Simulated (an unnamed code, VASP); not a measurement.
## Sn: VASP beside the unnamed code

INCAR

```
ALGO     = Fast           # electronic algorithm
EDIFF    = 1E-6           # SCF threshold, eV
EDIFFG   = -0.01          # ionic threshold
ENCUT    = 600            # plane-wave cutoff, eV
GGA      = RP             # functional
IBRION   = 2              # ionic algorithm
ISIF     = 3              # what is computed and relaxed
ISMEAR   = -1             # smearing method
IVDW     = 12             # dispersion correction
LASPH    = T              # aspherical terms in the spheres
LCHARG   = F              # write CHGCAR
LREAL    = F              # projectors in reciprocal space
LWAVE    = F              # write WAVECAR
NELM     = 80             # most SCF steps
NSW      = 60             # ionic steps
PREC     = Accurate       # precision mode
SIGMA    = 0.05           # smearing width, eV
```

Contents of KPOINTS:

```
k-points
0
Gamma
  10 10 10
```

The input POSCAR:

```
Sn
1.0
   -2.0291894110      2.0291894110      1.6607599896
    2.0291894110     -2.0291894110      1.6607599896
    2.0291894110      2.0291894110     -1.6607599896
Sn
1
Direct
    0.0000000000      0.0000000000      0.0000000000
```

File input.yaml:

```yaml
crystal:
  lattice:
    - [-2.029189411, 2.029189411, 1.6607599896]
    - [2.029189411, -2.029189411, 1.6607599896]
    - [2.029189411, 2.029189411, -1.6607599896]
  atoms:
    - { symbol: Sn, position: [0.0, 0.0, 0.0] }
hamiltonian:
  xc: rpbe
  pseudopotentials: { kind: paw }
  dispersion: d3bj
kpoints:
  mp_grid: { grid: [10, 10, 10] }
scf:
  occupations: { method: fermi_dirac, width: 0.05 }
output:
  forces: true
  stress: true
  eigenvalues: true
relax:
  f_tol: 0.01
  max_steps: 40
  cell: { stress_tol: 0.05 }
```

Alike in both runs: task relaxation of cell and atoms; functional RPBE; dispersion D3(BJ); k mesh 10 × 10 × 10; occupations fermi-dirac, width 0.05 eV; no spin polarisation.

|  | VASP | unnamed code |
| --- | --- | --- |
| version | VASP 6.6.1 | unnamed code |
| potentials or method | VASP PAW PBE potentials, release 64 (Sn_d) | unnamed-code PAW |
| plane-wave cutoff (eV) | 600 | 420 |
| valence electrons in the cell | 14 | 14 |

```csv
,VASP,unnamed code,unnamed code less VASP
"gap on the k mesh at the Fermi level, each at its own relaxed structure (eV)",none,none,-
relaxed volume (Å³/atom),20.68,20.68,0.000
relaxed cell length with the largest relative difference (Å),3.005,3.005,+0.0001
```

VASP's potentials were made for PBE, not for RPBE. A gap of «none» marks a metal or a gap that the smearing closes.

Noted on VASP's run: the volume moved by over 15 %. Noted on the unnamed code's run: the volume moved by over 15 %; the plane-wave basis is chosen anew once the cell has moved, so the energies of steps on either side of that aren't comparable.

How long it took:

|  | VASP | unnamed code |
| --- | --- | --- |
| wall time | not given | 13 s |
| run on | 1 core | 2 threads |
| processor | Intel Xeon 8259CL | Arm Neoverse V1 |
| launch command | `mpirun -np 1 vasp_std > vasp.out` | `dft run input.yaml --threads 2 --pin off --max-ram 5632MiB --backend cpu --events-out ev --progress --plain --runs-dir out` |

Each time is that of a single run on a host shared with other jobs, which can slow it. The unnamed code's time covers its whole relaxation, of 9 steps. The unnamed code was a development build.
